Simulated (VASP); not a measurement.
# Ge (Im-3m) in VASP: single point with PBEsol

Aim: the single point of Ge with PBEsol.

All numbers are computed with VASP 6.6.1; they aren't measurements. Logs are shortened: lines on timing, memory, paths and dates and some standing lists are left out, and cuts for length are marked.

## 1. The cell of the first run

The structure is cubic, space group Im-3m (No. 229). The conventional cell has a = 3.313 Å, b = 3.313 Å, c = 3.313 Å, α = 90.00°, β = 90.00°, γ = 90.00°. Ge (site symmetry m-3m) has 14 Ge at 2.87 to 3.31 Å within 3.8 Å.

This isn't the form of Ge at room conditions, which is diamond.

## 2. Single point, PBEsol

INCAR reads:

```
PREC     = Accurate       # precision mode
ENCUT    = 500            # plane-wave cutoff, eV
EDIFF    = 1E-6           # SCF threshold, eV
ISMEAR   = -1             # smearing method
SIGMA    = 0.05           # smearing width, eV
LREAL    = False          # projectors in reciprocal space
LASPH    = True           # aspherical terms in the spheres
NELM     = 120            # most SCF steps
ALGO     = Normal         # electronic algorithm
ISIF     = 2              # what is computed and relaxed
LWAVE    = False          # write WAVECAR
LCHARG   = True           # write CHGCAR
GGA      = PS             # functional
LELF     = True           # ELF
LVHAR    = True         
NBANDS   = 13             # bands
GGA_COMPAT= False
```

KPOINTS reads:

```
regular mesh
0
Gamma
  20 20 20
```

POSCAR reads:

```
Ge
1.0
   -1.6567188636      1.6567188636      1.6567188636
    1.6567188636     -1.6567188636      1.6567188636
    1.6567188636      1.6567188636     -1.6567188636
Ge
1
Direct
    0.0000000000      0.0000000000      0.0000000000
```

Potentials or basis: VASP PAW PBE potentials, release 64 (Ge_d).

The run is started by

```console
cat potpaw_PBE.64/Ge_d/POTCAR > POTCAR
mpirun -np 1 vasp_std > vasp.out
```

OUTCAR:

```text
PREC = Accurate
   ENCUT = 500
   EDIFF = 1E-6
   ISMEAR = -1
   LREAL = False
   LASPH = True
   NELM = 120
   ISIF = 2
   GGA = PS

 ion  position               nearest neighbor table
   1  0.000  0.000  0.000-

  LATTYP: Found a body centered cubic cell.
 ALAT       =     3.3134377272

  Lattice vectors:

 A1 = (  -1.6567188636,   1.6567188636,   1.6567188636)
 A2 = (   1.6567188636,  -1.6567188636,   1.6567188636)
 A3 = (   1.6567188636,   1.6567188636,  -1.6567188636)

Analysis of symmetry for initial positions (statically):
=====================================================================
 Subroutine PRICEL returns:
 Original cell was already a primitive cell.

 Routine SETGRP: Setting up the symmetry group for a
 body centered cubic supercell.

 Subroutine GETGRP returns: Found 48 space group operations
 (whereof 48 operations were pure point group operations)
 out of a pool of 48 trial point group operations.

The static configuration has the point symmetry O_h .

Analysis of symmetry for dynamics (positions and initial velocities):
=====================================================================
 Subroutine PRICEL returns:
 Original cell was already a primitive cell.

 Routine SETGRP: Setting up the symmetry group for a
 body centered cubic supercell.

 Subroutine GETGRP returns: Found 48 space group operations
 (whereof 48 operations were pure point group operations)
 out of a pool of 48 trial point group operations.

The dynamic configuration has the point symmetry O_h .

 Subroutine INISYM returns: Found 48 space group operations
 (whereof 48 operations are pure point group operations),
 and found     1 'primitive' translations

----------------------------------------------------------------------------------------

                                     Primitive cell

  volume of cell :      18.1889

  direct lattice vectors                    reciprocal lattice vectors
    -1.656718864  1.656718864  1.656718864     0.000000000  0.301801356  0.301801356
     1.656718864 -1.656718864  1.656718864     0.301801356  0.000000000  0.301801356
     1.656718864  1.656718864 -1.656718864     0.301801356  0.301801356  0.000000000

  length of vectors
     2.869521246  2.869521246  2.869521246     0.426811571  0.426811571  0.426811571

  position of ions in fractional coordinates (direct lattice)
     0.000000000  0.000000000  0.000000000

  ion indices of the primitive-cell ions
   primitive index   ion index
                 1           1

----------------------------------------------------------------------------------------

 KPOINTS: regular mesh

Automatic generation of k-mesh.
 Grid dimensions read from file:
 generate k-points for:   20   20   20

 Generating k-lattice:

  Cartesian coordinates                     Fractional coordinates (reciprocal lattice)
     0.000000000  0.015090068  0.015090068     0.050000000  0.000000000  0.000000000
     0.015090068  0.000000000  0.015090068     0.000000000  0.050000000  0.000000000
     0.015090068  0.015090068  0.000000000     0.000000000  0.000000000  0.050000000

  Length of vectors
     0.021340579  0.021340579  0.021340579

  Shift w.r.t. Gamma in fractional coordinates (k-lattice)
     0.000000000  0.000000000  0.000000000

 Subroutine IBZKPT returns following result:
 ===========================================

 Found    256 irreducible k-points:

 Following reciprocal coordinates:
            Coordinates               Weight
  0.000000  0.000000  0.000000      1.000000
  0.050000  0.000000  0.000000     12.000000
  0.100000  0.000000  0.000000     12.000000
  0.150000  0.000000  0.000000     12.000000
  0.200000  0.000000  0.000000     12.000000
  0.250000  0.000000  0.000000     12.000000
[... 16 lines left out ...]
  0.200000  0.100000  0.000000     48.000000
  0.250000  0.100000 -0.000000     48.000000
 [... further k-points ...]
   k-points           NKPTS =    256   k-points in BZ     NKDIM =    256   number of bands    NBANDS=     13
   number of dos      NEDOS =    301   number of ions     NIONS =      1
   total plane-waves  NPLWV =  13824
   dimension x,y,z NGX =    24 NGY =   24 NGZ =   24
   dimension x,y,z NGXF=    48 NGYF=   48 NGZF=   48
   ions per type =               1
   NGX,Y,Z   is equivalent  to a cutoff of  13.90, 13.90, 13.90 a.u.
   NGXF,Y,Z  is equivalent  to a cutoff of  27.81, 27.81, 27.81 a.u.
 SYSTEM =  unknown system
   PREC   = accura    normal or accurate (medium, high low for compatibility)
   ISTART =      0    job   : 0-new  1-cont  2-samecut
   ICHARG =      2    charge: 1-file 2-atom 10-const
   ISPIN  =      1    spin polarized calculation?
   LNONCOLLINEAR =      F non collinear calculations
   LSORBIT =      F    spin-orbit coupling
   LASPH  =      T    aspherical Exc in radial PAW
   ENCUT  =  500.0 eV  36.75 Ry    6.06 a.u.   5.23  5.23  5.23*2*pi/ulx,y,z
   NELM   =    120;   NELMIN=  2; NELMDL= -5     # of ELM steps
   EDIFF  = 0.1E-05   stopping-criterion for ELM
   LREAL  =      F    real-space projection
   EDIFFG = 0.1E-04   stopping-criterion for IOM
   NSW    =      0    number of steps for IOM
   IBRION =     -1    ionic relax: 0-MD 1-quasi-New 2-CG
   NFREE  =      0    steps in history (QN), initial steepest desc. (CG)
   ISIF   =      2    stress and relaxation
   ISYM   =      2    0-nonsym 1-usesym 2-fastsym
   POTIM  = 0.5000    time-step for ionic-motion
   TEBEG  =    0.0;   TEEND  =   0.0 temperature during run
   PSTRESS=    0.0 pullay stress
   NELECT =      14.0000    total number of electrons
   NUPDOWN=      -1.0000    fix difference up-down
   EMIN   =  10.00;   EMAX   =-10.00  energy-range for DOS
   EFERMI =   0.00;   METHOD = LEGACY
   ISMEAR =    -1;   SIGMA  =   0.05  broadening in eV -4-tet -1-fermi 0-gaus
   EFERMI_NEDOS =   21; number of points for ismear=-14 and -15
   IALGO  =     38    algorithm
   IMIX   =      4    mixing-type and parameters
     AMIX     =   0.40;   BMIX     =  1.00
     AMIX_MAG =   1.60;   BMIX_MAG =  1.00
  volume/ion in A,a.u.               =      18.19       122.74
  Fermi-wavevector in a.u.,A,eV,Ry     =   1.500314  2.835181 30.625908  2.250941
  Thomas-Fermi vector in A             =   2.611830
   LORBIT       =      0    0 simple, 1 ext, 2 COOP (PROOUT), +10 PAW based schemes
   GGA     = PS    functional components
   LHFCALC =     F    Hartree Fock is set to
   AEXX    =    0.0000 exact exchange contribution
   IVDW    =     0    specifies the selected vdW correction
   LEPSILON=     F    determine dielectric tensor
   LRPA    =     F    only Hartree local field effects (RPA)
 non-spin polarized calculation
  energy-cutoff  :      500.00
  volume of cell :       18.19
 maximum number of plane-waves:       474
 NGX is ok and might be reduce to    24

 number of electron      14.0000011 magnetization

 Free energy of the ion-electron system (eV)
  ---------------------------------------------------
  ext. energy  EPLUGINS =         0.00000000
  ---------------------------------------------------
  free energy    TOTEN  =        -4.65981470 eV

  energy without entropy =       -4.65649702  energy(sigma->0) =       -4.65815586

 E-fermi :   7.0383     XC(G=0): -11.6258

 val. band max:        6.9991632997   @ k =   0.5000   0.5000   0.4500
 cond. band min:       7.0413833767   @ k =  -0.4000   0.4500   0.3000
 fundamental gap:      0.0422200769
 Fermi energy:         7.0383448933

 k-point     1 :       0.0000    0.0000    0.0000
  band No.  band energies     occupation
      1     -17.6453      2.00000
      2     -17.6453      2.00000
      3     -17.6453      2.00000
      4     -17.5486      2.00000
      5     -17.5486      2.00000
      6      -6.4364      2.00000
      7      16.5766      0.00000
      8      16.5766      0.00000
      9      16.5766      0.00000
     10      22.2902      0.00000
     11      22.2902      0.00000
     12      22.2902      0.00000
     13      24.1854      0.00000

 k-point     2 :       0.0500    0.0000    0.0000
  band No.  band energies     occupation
      1     -17.6461      2.00000
      2     -17.6441      2.00000
      3     -17.6415      2.00000
      4     -17.5495      2.00000
      5     -17.5487      2.00000
      6      -6.3684      2.00000
      7      16.0083      0.00000
      8      16.2972      0.00000
      9      16.5039      0.00000
     10      21.7116      0.00000
     11      21.7997      0.00000
     12      22.6947      0.00000
     13      23.4647      0.00000

 k-point     3 :       0.1000    0.0000    0.0000
  band No.  band energies     occupation
      1     -17.6486      2.00000
      2     -17.6411      2.00000
      3     -17.6307      2.00000
      4     -17.5521      2.00000
      5     -17.5489      2.00000
      6      -6.1643      2.00000
      7      14.5926      0.00000
      8      15.6306      0.00000
      9      16.2917      0.00000
     10      20.7382      0.00000
     11      20.7724      0.00000
     12      23.0505      0.00000
     13      23.6260      0.00000
[... 305 lines left out ...]
 k-point    23 :       0.2000    0.1000    0.0000
  band No.  band energies     occupation
      1     -17.6577      2.00000
      2     -17.6321      2.00000
      3     -17.5653      2.00000
      4     -17.5624      2.00000
      5     -17.5504      2.00000
      6      -4.5329      2.00000
      7       8.9781      0.00000
      8      11.8942      0.00000
      9      14.2619      0.00000
     10      18.8174      0.00000
     11      20.0807      0.00000
     12      22.6293      0.00000
     13      26.4689      0.00000

 k-point    24 :       0.2500    0.1000   -0.0000
  band No.  band energies     occupation
      1     -17.6626      2.00000
      2     -17.6300      2.00000
      3     -17.5637      2.00000
      4     -17.5527      2.00000
      5     -17.5421      2.00000
      6      -3.7899      2.00000
      7       7.1883      0.09499
      8      11.2202      0.00000
      9      13.8025      0.00000
     10      18.3193      0.00000
     11      19.9528      0.00000
     12      22.8626      0.00000
     13      27.5183      0.00000

 [... further k-points ...]
[... 5 lines left out ...]
  --------------------------------------------------------------------------------------
  -------------------------------------------------------------------------------------
  Total       -0.0121444     -0.0121444     -0.0121444      0.0000000     -0.0000000     -0.0000000
  in kB       -1.0697435     -1.0697435     -1.0697435      0.0000000     -0.0000000     -0.0000000
  external PRESSURE =      -1.0697435 kB  Pullay stress =       0.0000000 kB

 VOLUME and BASIS-vectors are now :
 -----------------------------------------------------------------------------
  energy-cutoff  :      500.00
  volume of cell :       18.19
      direct lattice vectors                 reciprocal lattice vectors
    -1.656718864  1.656718864  1.656718864     0.000000000  0.301801356  0.301801356
     1.656718864 -1.656718864  1.656718864     0.301801356  0.000000000  0.301801356
     1.656718864  1.656718864 -1.656718864     0.301801356  0.301801356  0.000000000

 POSITION                                       TOTAL-FORCE (eV/Angst)
 -----------------------------------------------------------------------------------
      0.00000      0.00000      0.00000         0.000000      0.000000     -0.000000
 -----------------------------------------------------------------------------------
    total drift:                                0.000000      0.000000     -0.000000

  FREE ENERGIE OF THE ION-ELECTRON SYSTEM (eV)
  ---------------------------------------------------
  free  energy   TOTEN  =        -4.6598146970 eV

  energy  without entropy=       -4.6564970229  energy(sigma->0) =       -4.65815586
```

Run time: 40 s. Hardware: 1 thread of Intel Xeon (Emerald Rapids), shared host; peak memory 0.18 GiB.

What came out:

- Free energy: -4.6598 eV
- Pressure: -0.1 GPa
- Band gap on the k mesh: zero (bands 7 and 8 overlap by 12.68 eV)

Levels at points of the mesh, in eV from the Fermi level:
```csv
k point,band 5,band 6,band 7,band 8,band 9,band 10
"(0.00, 0.00, 0.00)",-24.59,-13.47,9.54,9.54,9.54,15.25
"(0.50, 0.00, 0.00)",-24.53,-7.51,-5.54,4.53,6.91,9.73
"(0.50, 0.50, 0.50)",-24.54,-2.37,-0.50,-0.50,-0.50,4.34
```

Caveat: the PAW data sets were made with another functional, which shifts forces and pressure a little.

The gap in the log of VASP goes by the Fermi energy; the results here count the filled bands.